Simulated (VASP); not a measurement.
# Sc7As in VASP: further runs

The runs below take Sc7As through single point, with PBE.

All numbers are computed with VASP 6.6.1; they aren't measurements. Logs are shortened: lines on timing, memory, paths and dates and some standing lists are left out, and cuts for length are marked.

## 1. The cell of the first run

Symmetry: P4/mmm, No. 123, tetragonal system. The conventional cell has a = 4.438 Å, b = 4.438 Å, c = 9.175 Å, α = 90.00°, β = 90.00°, γ = 90.00°. Sc (site symmetry 2mm) has 10 Sc at 3.11 to 3.27 Å and 2 As at 3.11 Å within 4.1 Å. Sc (site symmetry 4/mmm) has 12 Sc at 3.14 to 3.27 Å within 4.1 Å. Sc (site symmetry 4/mmm) has 8 Sc at 3.11 Å and 4 As at 3.14 Å within 4.1 Å. Within 4.1 Å of Sc (site symmetry 4/mmm) lie 12 Sc at 3.14 to 3.27 Å. Within 4.1 Å of As (site symmetry 4/mmm) lie 12 Sc at 3.11 to 3.14 Å.

## 2. Single point, PBE, collinear spin

Contents of INCAR:

```
ALGO = Normal ; EDIFF = 1E-6
ENCUT = 520 ; GGA = PE
ISIF = 2 ; ISMEAR = 0
ISPIN = 2 ; LASPH = T
LCHARG = F ; LMAXMIX = 4
LORBIT = 11 ; LREAL = F
LWAVE = F ; MAGMOM = 1 1 1 1 1 1 1 0
NBANDS = 55 ; NELM = 150
PREC = Accurate ; SIGMA = 0.1
```

Contents of KPOINTS:

```
k-points
0
Gamma
  4 4 2
```

Contents of POSCAR:

```
Sc7As
1.0
    4.4384267347      0.0000000000      0.0000000000
    0.0000000000      4.4384267347      0.0000000000
    0.0000000000      0.0000000000      9.1748867576
Sc As
7 1
Direct
    0.0000000000      0.5000000000      0.7624717298
    0.0000000000      0.0000000000      0.5000000000
    0.5000000000      0.5000000000      0.0000000000
    0.5000000000      0.5000000000      0.5000000000
    0.5000000000      0.0000000000      0.7624717298
    0.0000000000      0.5000000000      0.2375282702
    0.5000000000      0.0000000000      0.2375282702
    0.0000000000      0.0000000000      0.0000000000
```

Potentials or basis: VASP PAW PBE potentials, release 64 (Sc_sv, As).

Launch:

```sh
cat potpaw_PBE.64/Sc_sv/POTCAR potpaw_PBE.64/As/POTCAR > POTCAR
mpirun -np 1 vasp_std > vasp.out
```

OUTCAR:

```text
EDIFF = 1E-6
   ENCUT = 520
   GGA = PE
   ISIF = 2
   ISMEAR = 0
   ISPIN = 2
   LASPH = T
   LORBIT = 11
   LREAL = F
   NELM = 150
   PREC = Accurate

 ion  position               nearest neighbor table
   1  0.000  0.500  0.762-   3 3.11   8 3.11   8 3.11   3 3.11   5 3.14   5 3.14   5 3.14   5 3.14
                             2 3.27   4 3.27   2 3.27   4 3.27
   2  0.000  0.000  0.500-   4 3.14   4 3.14   4 3.14   4 3.14   7 3.27   1 3.27   1 3.27   6 3.27
                             5 3.27   5 3.27   7 3.27   6 3.27
   3  0.500  0.500  0.000-   1 3.11   5 3.11   6 3.11   7 3.11   5 3.11   7 3.11   1 3.11   6 3.11
                             8 3.14   8 3.14   8 3.14   8 3.14
   4  0.500  0.500  0.500-   2 3.14   2 3.14   2 3.14   2 3.14   7 3.27   1 3.27   5 3.27   7 3.27
                             1 3.27   5 3.27   6 3.27   6 3.27
   5  0.500  0.000  0.762-   3 3.11   8 3.11   3 3.11   8 3.11   1 3.14   1 3.14   1 3.14   1 3.14
                             4 3.27   2 3.27   2 3.27   4 3.27
   6  0.000  0.500  0.238-   3 3.11   8 3.11   8 3.11   3 3.11   7 3.14   7 3.14   7 3.14   7 3.14
                             2 3.27   4 3.27   2 3.27   4 3.27
   7  0.500  0.000  0.238-   3 3.11   8 3.11   3 3.11   8 3.11   6 3.14   6 3.14   6 3.14   6 3.14
                             2 3.27   2 3.27   4 3.27   4 3.27
   8  0.000  0.000  0.000-   1 3.11   5 3.11   6 3.11   7 3.11   1 3.11   6 3.11   5 3.11   7 3.11
                             3 3.14   3 3.14   3 3.14   3 3.14

  LATTYP: Found a simple tetragonal cell.
 ALAT       =     4.4384267347
 C/A-ratio  =     2.0671484078

  Lattice vectors:

 A1 = (   4.4384267347,   0.0000000000,   0.0000000000)
 A2 = (   0.0000000000,   4.4384267347,   0.0000000000)
 A3 = (   0.0000000000,   0.0000000000,   9.1748867576)

Analysis of symmetry for initial positions (statically):
=====================================================================
 Subroutine PRICEL returns:
 Original cell was already a primitive cell.

 Routine SETGRP: Setting up the symmetry group for a
 simple tetragonal supercell.

 Subroutine GETGRP returns: Found 16 space group operations
 (whereof 16 operations were pure point group operations)
 out of a pool of 16 trial point group operations.

The static configuration has the point symmetry D_4h.

Analysis of symmetry for dynamics (positions and initial velocities):
=====================================================================
 Subroutine PRICEL returns:
 Original cell was already a primitive cell.

 Routine SETGRP: Setting up the symmetry group for a
 simple tetragonal supercell.

 Subroutine GETGRP returns: Found 16 space group operations
 (whereof 16 operations were pure point group operations)
 out of a pool of 16 trial point group operations.

The dynamic configuration has the point symmetry D_4h.

Analysis of structural, dynamic, and magnetic symmetry:
=====================================================================
 Subroutine PRICEL returns:
 Original cell was already a primitive cell.

 Routine SETGRP: Setting up the symmetry group for a
 simple tetragonal supercell.

 Subroutine GETGRP returns: Found 16 space group operations
 (whereof 16 operations were pure point group operations)
 out of a pool of 16 trial point group operations.

The overall configuration has the point symmetry D_4h.

 Subroutine INISYM returns: Found 16 space group operations
 (whereof 16 operations are pure point group operations),
 and found     1 'primitive' translations

----------------------------------------------------------------------------------------

                                     Primitive cell

  volume of cell :     180.7419

  direct lattice vectors                    reciprocal lattice vectors
     4.438426735  0.000000000  0.000000000     0.225305060  0.000000000  0.000000000
     0.000000000  4.438426735  0.000000000     0.000000000  0.225305060  0.000000000
     0.000000000  0.000000000  9.174886758     0.000000000  0.000000000  0.108993171

  length of vectors
     4.438426735  4.438426735  9.174886758     0.225305060  0.225305060  0.108993171

  position of ions in fractional coordinates (direct lattice)
     0.000000000  0.500000000  0.762471730
     0.000000000  0.000000000  0.500000000
     0.500000000  0.500000000  0.000000000
     0.500000000  0.500000000  0.500000000
     0.500000000  0.000000000  0.762471730
[... 62 lines left out ...]
   NGXF,Y,Z  is equivalent  to a cutoff of  26.97, 26.97, 25.37 a.u.
 SYSTEM =  unknown system
   PREC   = accura    normal or accurate (medium, high low for compatibility)
   ISTART =      0    job   : 0-new  1-cont  2-samecut
   ICHARG =      2    charge: 1-file 2-atom 10-const
   ISPIN  =      2    spin polarized calculation?
   LNONCOLLINEAR =      F non collinear calculations
   LSORBIT =      F    spin-orbit coupling
   LASPH  =      T    aspherical Exc in radial PAW
   ENCUT  =  520.0 eV  38.22 Ry    6.18 a.u.   8.25  8.25 17.06*2*pi/ulx,y,z
   NELM   =    150;   NELMIN=  2; NELMDL= -5     # of ELM steps
   EDIFF  = 0.1E-05   stopping-criterion for ELM
   LREAL  =      F    real-space projection
   EDIFFG = 0.1E-04   stopping-criterion for IOM
   NSW    =      0    number of steps for IOM
   IBRION =     -1    ionic relax: 0-MD 1-quasi-New 2-CG
   NFREE  =      0    steps in history (QN), initial steepest desc. (CG)
   ISIF   =      2    stress and relaxation
   ISYM   =      2    0-nonsym 1-usesym 2-fastsym
   POTIM  = 0.5000    time-step for ionic-motion
   TEBEG  =    0.0;   TEEND  =   0.0 temperature during run
   PSTRESS=    0.0 pullay stress
   NELECT =      82.0000    total number of electrons
   NUPDOWN=      -1.0000    fix difference up-down
   EMIN   =  10.00;   EMAX   =-10.00  energy-range for DOS
   EFERMI =   0.00;   METHOD = LEGACY
   ISMEAR =     0;   SIGMA  =   0.10  broadening in eV -4-tet -1-fermi 0-gaus
   EFERMI_NEDOS =   21; number of points for ismear=-14 and -15
   IALGO  =     38    algorithm
   IMIX   =      4    mixing-type and parameters
     AMIX     =   0.40;   BMIX     =  1.00
     AMIX_MAG =   1.60;   BMIX_MAG =  1.00
  volume/ion in A,a.u.               =      22.59       152.46
  Fermi-wavevector in a.u.,A,eV,Ry     =   1.257940  2.377161 21.530028  1.582412
  Thomas-Fermi vector in A             =   2.391574
   LORBIT       =     11    0 simple, 1 ext, 2 COOP (PROOUT), +10 PAW based schemes
   GGA     = PE    functional components
   LHFCALC =     F    Hartree Fock is set to
   AEXX    =    0.0000 exact exchange contribution
   IVDW    =     0    specifies the selected vdW correction
   LEPSILON=     F    determine dielectric tensor
   LRPA    =     F    only Hartree local field effects (RPA)
 spin polarized calculation
 Gauss-broadening in eV      SIGMA  =   0.10
  energy-cutoff  :      520.00
  volume of cell :      180.74
 maximum number of plane-waves:      4922
 NGX is ok and might be reduce to    36

 number of electron      81.9999986 magnetization       1.4673745

 Free energy of the ion-electron system (eV)
  ---------------------------------------------------
  ext. energy  EPLUGINS =         0.00000000
  ---------------------------------------------------
  free energy    TOTEN  =       -50.06260398 eV

  energy without entropy =      -50.00497927  energy(sigma->0) =      -50.03379163

 E-fermi :   4.5606     XC(G=0): -10.1790

 val. band max:        4.5328064234   @ k =   0.0000   0.0000   0.5000
 cond. band min:       4.5652599094   @ k =   0.5000   0.2500   0.0000
 fundamental gap:      0.0324534860
 Fermi energy:         4.5605769841

 spin component 1

 k-point     1 :       0.0000    0.0000    0.0000
  band No.  band energies     occupation
      1     -45.1262      1.00000
      2     -44.9704      1.00000
      3     -44.9649      1.00000
      4     -44.9058      1.00000
      5     -44.9056      1.00000
      6     -44.7614      1.00000
[... 661 lines left out ...]
     52       6.3791      0.00000
     53       6.3804      0.00000
 Fermi energy:         4.5605769841

 spin component 2

 k-point     1 :       0.0000    0.0000    0.0000
  band No.  band energies     occupation
      1     -44.8737      1.00000
      2     -44.8472      1.00000
      3     -44.8065      1.00000
      4     -44.7835      1.00000
      5     -44.7833      1.00000
      6     -44.7749      1.00000
[... 661 lines left out ...]
     52       6.4707      0.00000
     53       6.4904      0.00000
 [bands above 53 left out]

------------------------ aborting loop because EDIFF is reached ----------------------------------------

  FORCE on cell =-STRESS in cart. coord.  units (eV):
  Direction    XX          YY          ZZ          XY          YZ          ZX
  --------------------------------------------------------------------------------------
  -------------------------------------------------------------------------------------
  Total       -0.1167854     -0.1167854      0.1321361      0.0000000      0.0000000      0.0000000
  in kB       -1.0352382     -1.0352382      1.1713134      0.0000000      0.0000000      0.0000000
  external PRESSURE =      -0.2997210 kB  Pullay stress =       0.0000000 kB

 VOLUME and BASIS-vectors are now :
 -----------------------------------------------------------------------------
  energy-cutoff  :      520.00
  volume of cell :      180.74
      direct lattice vectors                 reciprocal lattice vectors
     4.438426735  0.000000000  0.000000000     0.225305060  0.000000000  0.000000000
     0.000000000  4.438426735  0.000000000     0.000000000  0.225305060  0.000000000
     0.000000000  0.000000000  9.174886758     0.000000000  0.000000000  0.108993171

 POSITION                                       TOTAL-FORCE (eV/Angst)
 -----------------------------------------------------------------------------------
      0.00000      2.21921      6.99559        -0.000000     -0.000000     -0.069327
      0.00000      0.00000      4.58744         0.000000     -0.000000      0.000000
      2.21921      2.21921      0.00000         0.000000     -0.000000      0.000000
      2.21921      2.21921      4.58744         0.000000     -0.000000      0.000000
      2.21921      0.00000      6.99559         0.000000      0.000000     -0.069327
      0.00000      2.21921      2.17929        -0.000000     -0.000000      0.069327
      2.21921      0.00000      2.17929         0.000000      0.000000      0.069327
      0.00000      0.00000      0.00000         0.000000     -0.000000      0.000000
 -----------------------------------------------------------------------------------
    total drift:                                0.000000      0.000000      0.000000

  FREE ENERGIE OF THE ION-ELECTRON SYSTEM (eV)
  ---------------------------------------------------
  free  energy   TOTEN  =       -50.0626039813 eV

  energy  without entropy=      -50.0049792726  energy(sigma->0) =      -50.03379163

 total charge

# of ion       s       p       d       tot
------------------------------------------
    1        2.267   6.098   1.076   9.441
    2        2.275   6.121   1.023   9.418
    3        2.260   6.087   1.142   9.488
    4        2.272   6.107   1.028   9.407
    5        2.267   6.098   1.076   9.441
    6        2.267   6.098   1.076   9.441
    7        2.267   6.098   1.076   9.441
    8        1.191   1.478   0.035   2.704
--------------------------------------------------
tot         17.064  44.185   7.532  68.782

 magnetization (x)

# of ion       s       p       d       tot
------------------------------------------
    1        0.006   0.016   0.142   0.164
    2       -0.002   0.002  -0.031  -0.032
    3        0.011   0.030   0.381   0.422
    4       -0.003  -0.004  -0.056  -0.062
    5        0.006   0.016   0.142   0.164
    6        0.006   0.016   0.142   0.164
    7        0.006   0.016   0.142   0.164
    8       -0.002  -0.026   0.005  -0.023
--------------------------------------------------
tot          0.028   0.067   0.867   0.962
```

It took 7.1 min on 1 thread of Intel Xeon 8481C, shared host; peak memory 0.45 GiB.

Results:

* Free energy: -50.0626 eV
* Pressure: 0.0 GPa
* Largest force: 0.069 eV/Å
* Net moment: 1.47 μB per cell
* Site moments: Sc +0.16, -0.03, +0.42, -0.06 (each value once); As -0.02 μB
* Valence electrons inside the program's atomic spheres: Sc 9.44, 9.42, 9.49, 9.41 (each value once); As 2.70

Forces in eV/Å, atoms in the order of the input:
```
Sc   0.000  0.000 -0.069
Sc   0.000  0.000  0.000
Sc   0.000  0.000  0.000
Sc   0.000  0.000  0.000
Sc   0.000  0.000 -0.069
Sc   0.000  0.000  0.069
Sc   0.000  0.000  0.069
As   0.000  0.000  0.000
```

Caveat: a moment this small can come from the mesh or the smearing.

(Part 1 of 2 ends here.)
